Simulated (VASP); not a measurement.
A run of VASP 6.6.1 is set up as follows.

The input INCAR:

```
SYSTEM = RbLa2
  PREC = Accurate
  ENCUT = 500
  EDIFF = 1E-6
  ISMEAR = 0
  SIGMA = 0.1
  LREAL = .False.
  LASPH = .True.
  NELM = 300
  ALGO = All
  ISIF = 2
  LWAVE = .False.
  LCHARG = .False.
  GGA = PE
  NBANDS = 40
  GGA_COMPAT = .False.
  LMAXMIX = 6
  ISEARCH = 1
  KPAR = 4
```

Contents of KPOINTS:

```
Automatic mesh
0
Gamma
  4 4 4
  0 0 0
```

POSCAR

```
RbLa2
1.0
   -4.1537191700      4.1537191700      3.6593374600
    4.1537191700     -4.1537191700      3.6593374600
    4.1537191700      4.1537191700     -3.6593374600
Rb La
2 4
Direct
    0.2500000000      0.2500000000      0.0000000000
    0.7500000000      0.7500000000      0.0000000000
    0.6744000000      0.1744000000      0.8488000000
    0.1744000000      0.3256000000      0.5000000000
    0.3256000000      0.8256000000      0.1512000000
    0.8256000000      0.6744000000      0.5000000000
```

Potentials or basis: VASP PAW PBE potentials, release 64 (Rb_sv, La).

Command:

```bash
$ cat potpaw_PBE.64/Rb_sv/POTCAR potpaw_PBE.64/La/POTCAR > POTCAR
$ mpirun -np 4 vasp_std > vasp.out
```

(1) What does it give for the pressure?

(2) Estimate the largest force.

(3) Estimate the band gap on the k mesh.

## Answers

(1) 0.7 GPa.

(2) 0.748 eV/Å.

(3) zero (bands 31 and 32 overlap by 0.40 eV).

Caveat: spin-orbit coupling is left out, which moves the levels of the heavy elements.

Run time: the PBE single point behind this (6 atoms in its input) needed 3.5 min of wall time on 4 MPI ranks of Intel Xeon Platinum 8488C (Sapphire Rapids). The host was shared with other jobs, which can slow a run.
